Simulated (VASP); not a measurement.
# CoSi2 (Fm-3m) in VASP: single point with PBE

Aim: the single point of CoSi2 with PBE.

Everything below comes from runs of VASP 6.6.1. Logs are shortened: lines on timing, memory, paths and dates and some standing lists are left out, and cuts for length are marked.

### Step 1. The cell of the first run

The structure is cubic, space group Fm-3m (No. 225). Conventional cell: a = 5.360 Å, b = 5.360 Å, c = 5.360 Å, α = 90.00°, β = 90.00°, γ = 90.00°. Co (site symmetry m-3m) has 8 Si at 2.32 Å within 3.1 Å. Si (site symmetry -43m) has 4 Co at 2.32 Å and 6 Si at 2.68 Å within 3.1 Å.

### Step 2. Single point, PBE

Input file INCAR:

```
SYSTEM = CoSi2
PREC     = Accurate       ! precision mode
ENCUT    = 600            ! plane-wave cutoff, eV
EDIFF    = 1E-6           ! SCF threshold, eV
ISMEAR   = 0              ! smearing method
SIGMA    = 0.1            ! smearing width, eV
LREAL    = .False.        ! projectors in reciprocal space
LASPH    = .True.         ! aspherical terms in the spheres
NELM     = 120            ! most SCF steps
ALGO     = Normal         ! electronic algorithm
ISIF     = 2              ! what is computed and relaxed
LWAVE    = .False.        ! write WAVECAR
LCHARG   = .True.         ! write CHGCAR
GGA      = PE             ! functional
LELF     = .True.         ! ELF
LVHAR    = .True.       
NBANDS   = 16             ! bands
GGA_COMPAT= .False.
```

Input file KPOINTS:

```
Automatic mesh
0
Gamma
  14 14 14
  0 0 0
```

Input file POSCAR:

```
CoSi2
1.0
    0.0000000000      2.6802274998      2.6802274998
    2.6802274998      0.0000000000      2.6802274998
    2.6802274998      2.6802274998      0.0000000000
Co Si
1 2
Direct
    0.0000000000      0.0000000000      0.0000000000
    0.2500000000      0.2500000000      0.2500000000
    0.7500000000      0.7500000000      0.7500000000
```

Potentials or basis: VASP PAW PBE potentials, release 64 (Co, Si).

Launch:

```bash
cat potpaw_PBE.64/Co/POTCAR potpaw_PBE.64/Si/POTCAR > POTCAR
mpirun -np 1 vasp_std > vasp.out
```

OUTCAR:

```text
SYSTEM = CoSi2
   PREC = Accurate
   ENCUT = 600
   EDIFF = 1E-6
   ISMEAR = 0
   LREAL = .False.
   LASPH = .True.
   NELM = 120
   ISIF = 2
   GGA = PE

 ion  position               nearest neighbor table
   1  0.000  0.000  0.000-   3 2.32   3 2.32   3 2.32   2 2.32   2 2.32   2 2.32   3 2.32   2 2.32

   2  0.250  0.250  0.250-   1 2.32   1 2.32   1 2.32   1 2.32   3 2.68   3 2.68   3 2.68   3 2.68
                             3 2.68   3 2.68
   3  0.750  0.750  0.750-   1 2.32   1 2.32   1 2.32   1 2.32   2 2.68   2 2.68   2 2.68   2 2.68
                             2 2.68   2 2.68

  LATTYP: Found a face centered cubic cell.
 ALAT       =     5.3604549996

  Lattice vectors:

 A1 = (   0.0000000000,   2.6802274998,   2.6802274998)
 A2 = (   2.6802274998,   0.0000000000,   2.6802274998)
 A3 = (   2.6802274998,   2.6802274998,   0.0000000000)

Analysis of symmetry for initial positions (statically):
=====================================================================
 Subroutine PRICEL returns:
 Original cell was already a primitive cell.

 Routine SETGRP: Setting up the symmetry group for a
 face centered cubic supercell.

 Subroutine GETGRP returns: Found 48 space group operations
 (whereof 48 operations were pure point group operations)
 out of a pool of 48 trial point group operations.

The static configuration has the point symmetry O_h .

Analysis of symmetry for dynamics (positions and initial velocities):
=====================================================================
 Subroutine PRICEL returns:
 Original cell was already a primitive cell.

 Routine SETGRP: Setting up the symmetry group for a
 face centered cubic supercell.

 Subroutine GETGRP returns: Found 48 space group operations
 (whereof 48 operations were pure point group operations)
 out of a pool of 48 trial point group operations.

The dynamic configuration has the point symmetry O_h .

 Subroutine INISYM returns: Found 48 space group operations
 (whereof 48 operations are pure point group operations),
 and found     1 'primitive' translations

----------------------------------------------------------------------------------------

                                     Primitive cell

  volume of cell :      38.5075

  direct lattice vectors                    reciprocal lattice vectors
     0.000000000  2.680227500  2.680227500    -0.186551328  0.186551328  0.186551328
[... 89 lines left out ...]
   LREAL  =      F    real-space projection
   EDIFFG = 0.1E-04   stopping-criterion for IOM
   NSW    =      0    number of steps for IOM
   IBRION =     -1    ionic relax: 0-MD 1-quasi-New 2-CG
   NFREE  =      0    steps in history (QN), initial steepest desc. (CG)
   ISIF   =      2    stress and relaxation
   ISYM   =      2    0-nonsym 1-usesym 2-fastsym
   POTIM  = 0.5000    time-step for ionic-motion
   TEBEG  =    0.0;   TEEND  =   0.0 temperature during run
   PSTRESS=    0.0 pullay stress
   NELECT =      17.0000    total number of electrons
   NUPDOWN=      -1.0000    fix difference up-down
   EMIN   =  10.00;   EMAX   =-10.00  energy-range for DOS
   EFERMI =   0.00;   METHOD = LEGACY
   ISMEAR =     0;   SIGMA  =   0.10  broadening in eV -4-tet -1-fermi 0-gaus
   EFERMI_NEDOS =   21; number of points for ismear=-14 and -15
   IALGO  =     38    algorithm
   IMIX   =      4    mixing-type and parameters
     AMIX     =   0.40;   BMIX     =  1.00
     AMIX_MAG =   1.60;   BMIX_MAG =  1.00
  volume/ion in A,a.u.               =      12.84        86.62
  Fermi-wavevector in a.u.,A,eV,Ry     =   1.246549  2.355637 21.141893  1.553885
  Thomas-Fermi vector in A             =   2.380722
   LORBIT       =      0    0 simple, 1 ext, 2 COOP (PROOUT), +10 PAW based schemes
   GGA     = PE    functional components
   LHFCALC =     F    Hartree Fock is set to
   AEXX    =    0.0000 exact exchange contribution
   IVDW    =     0    specifies the selected vdW correction
   LEPSILON=     F    determine dielectric tensor
   LRPA    =     F    only Hartree local field effects (RPA)
 non-spin polarized calculation
 Gauss-broadening in eV      SIGMA  =   0.10
  energy-cutoff  :      600.00
  volume of cell :       38.51
 maximum number of plane-waves:      1308
   NGX = 15   NGY = 15   NGZ = 15

 number of electron      17.0000005 magnetization

 Free energy of the ion-electron system (eV)
  ---------------------------------------------------
  ext. energy  EPLUGINS =         0.00000000
  ---------------------------------------------------
  free energy    TOTEN  =       -19.29731629 eV

  energy without entropy =      -19.29214976  energy(sigma->0) =      -19.29473302

 E-fermi :  10.0710     XC(G=0): -11.7347

 val. band max:       10.0681016303   @ k =   0.4286   0.2143   0.0714
 cond. band min:      10.0887657700   @ k =   0.3571   0.0714   0.0000
 fundamental gap:      0.0206641396
 Fermi energy:        10.0709746054

 k-point     1 :       0.0000    0.0000    0.0000
  band No.  band energies     occupation
      1      -3.0460      2.00000
      2       5.9932      2.00000
      3       5.9932      2.00000
      4       5.9932      2.00000
      5       8.1607      2.00000
      6       8.1607      2.00000
[... 433 lines left out ...]
      3       6.1289      2.00000
      4       6.2045      2.00000
      5       7.3368      2.00000
      6       8.3368      2.00000
[... 8 lines left out ...]
     15      18.3806      0.00000
     16      18.6305      0.00000

 [... further k-points ...]

------------------------ aborting loop because EDIFF is reached ----------------------------------------

  FORCE on cell =-STRESS in cart. coord.  units (eV):
  Direction    XX          YY          ZZ          XY          YZ          ZX
  --------------------------------------------------------------------------------------
  -------------------------------------------------------------------------------------
  Total       -0.0742961     -0.0742961     -0.0742961     -0.0000000     -0.0000000      0.0000000
  in kB       -3.0912331     -3.0912331     -3.0912331     -0.0000000     -0.0000000      0.0000000
  external PRESSURE =      -3.0912331 kB  Pullay stress =       0.0000000 kB

 VOLUME and BASIS-vectors are now :
 -----------------------------------------------------------------------------
  energy-cutoff  :      600.00
  volume of cell :       38.51
      direct lattice vectors                 reciprocal lattice vectors
     0.000000000  2.680227500  2.680227500    -0.186551328  0.186551328  0.186551328
     2.680227500  0.000000000  2.680227500     0.186551328 -0.186551328  0.186551328
     2.680227500  2.680227500  0.000000000     0.186551328  0.186551328 -0.186551328

 POSITION                                       TOTAL-FORCE (eV/Angst)
 -----------------------------------------------------------------------------------
      0.00000      0.00000      0.00000         0.000000      0.000000     -0.000000
      1.34011      1.34011      1.34011        -0.000000     -0.000000      0.000000
      4.02034      4.02034      4.02034         0.000000      0.000000     -0.000000
 -----------------------------------------------------------------------------------
    total drift:                                0.000000     -0.000000     -0.000000

  FREE ENERGIE OF THE ION-ELECTRON SYSTEM (eV)
  ---------------------------------------------------
  free  energy   TOTEN  =       -19.2973162855 eV

  energy  without entropy=      -19.2921497565  energy(sigma->0) =      -19.29473302
```

OSZICAR:

```text
N       E                     dE             d eps       ncg     rms          rms(c)
DAV:   1     0.656913312864E+02    0.65691E+02   -0.75138E+03  3336   0.114E+03
DAV:   2    -0.171033184126E+02   -0.82795E+02   -0.73661E+02  3640   0.216E+02
DAV:   3    -0.206500177395E+02   -0.35467E+01   -0.34585E+01  4400   0.487E+01
DAV:   4    -0.207143341688E+02   -0.64316E-01   -0.64267E-01  3968   0.605E+00
DAV:   5    -0.207161457817E+02   -0.18116E-02   -0.18115E-02  4344   0.107E+00    0.143E+01
DAV:   6    -0.244545716015E+02   -0.37384E+01   -0.24884E+01  3560   0.104E+02    0.180E+01
DAV:   7    -0.193240657238E+02    0.51305E+01   -0.11125E+01  4192   0.814E+01    0.317E+00
DAV:   8    -0.193301490935E+02   -0.60834E-02   -0.76112E-01  3992   0.582E+00    0.193E+00
DAV:   9    -0.192973313722E+02    0.32818E-01   -0.90444E-02  3896   0.561E+00    0.493E-01
DAV:  10    -0.192975320442E+02   -0.20067E-03   -0.71032E-03  4688   0.135E+00    0.154E-01
DAV:  11    -0.192972865755E+02    0.24547E-03   -0.95249E-04  4328   0.580E-01    0.323E-02
DAV:  12    -0.192973179990E+02   -0.31423E-04   -0.91216E-05  3872   0.701E-02    0.186E-02
DAV:  13    -0.192973159329E+02    0.20660E-05   -0.80186E-06  4416   0.436E-02    0.785E-03
DAV:  14    -0.192973162855E+02   -0.35252E-06   -0.76681E-07  2336   0.101E-02
   1 F= -.19297316E+02 E0= -.19294733E+02  d E =-.516653E-02
```

stdout:

```text
POSCAR found type information on POSCAR CoSi
 POSCAR found :  2 types and       3 ions
 scaLAPACK will be used
 LDA part: xc-table for (Slater+PW92), standard interpolation
 POSCAR, INCAR and KPOINTS ok, starting setup
 FFT: planning ... GRIDC
 FFT: planning ... GRID_SOFT
 FFT: planning ... GRID
 WAVECAR not read
 entering main loop
```

Wall time 85 s (1 thread of Intel Xeon 8481C, shared host); peak memory 0.22 GiB.

Results:

- Free energy: -19.2973 eV
- Pressure: -0.3 GPa
- Band gap on the k mesh: zero (an odd number of electrons rules out a gap without spin polarisation)

Levels at points of the mesh, in eV from the Fermi level:
```
           k point  band 7  band 8  band 9  band 10  band 11  band 12
(0.00, 0.00, 0.00)    0.72    3.39    3.39     3.39     3.44     3.44
(0.50, 0.00, 0.00)   -1.63   -0.48   -0.48     2.67     3.39     3.39
(0.50, 0.50, 0.00)   -1.96   -1.91   -1.34     1.55     2.91     8.54
```

Caveat: an odd number of electrons without spin polarisation forces a metal; a magnetic or distorted state may lie lower.

The gap in the log of VASP goes by the Fermi energy; the results here count the filled bands.